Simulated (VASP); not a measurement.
Here is a VASP 6.6.1 calculation.

INCAR

```
SYSTEM = Fe
  ALGO = Normal
  EDIFF = 1E-8
  ENCUT = 520
  GGA = PE
  ISIF = 2
  ISMEAR = -1
  ISPIN = 2
  LASPH = .True.
  LCHARG = .False.
  LEFG = .True.
  LMAXMIX = 4
  LORBIT = 11
  LREAL = .False.
  LWAVE = .False.
  MAGMOM = 3
  NBANDS = 14
  NELM = 150
  PREC = Accurate
  SIGMA = 0.05
```

The input KPOINTS:

```
k-points
0
Gamma
  18 18 18
  0 0 0
```

File POSCAR:

```
Fe
1.0
    0.0000000000      1.7528528989      1.7528528989
    1.7528528989      0.0000000000      1.7528528989
    1.7528528989      1.7528528989      0.0000000000
Fe
1
Direct
    0.0000000000      0.0000000000      0.0000000000
```

Potentials or basis: VASP PAW PBE potentials, release 64 (Fe).

Launch:

```console
$ cat potpaw_PBE.64/Fe/POTCAR > POTCAR
$ mpirun -np 1 vasp_std > vasp.out
```

Problem. What does it give for the net moment?

Solution. 1.11 μB per cell.

Problem. What does it give for the site moments?

Solution. Fe +1.10 μB.

Problem. Estimate the pressure.

Solution. -4.3 GPa.

Caveat: without QUAD_EFG the Cq values of the log hold for a quadrupole moment of 1 mb, not for the nuclei.

Time and hardware: the VASP run behind this took 51 s of wall time on one MPI rank of Intel Xeon Platinum 8124M (Skylake/Cascade Lake). The host was shared, so the time is rough.
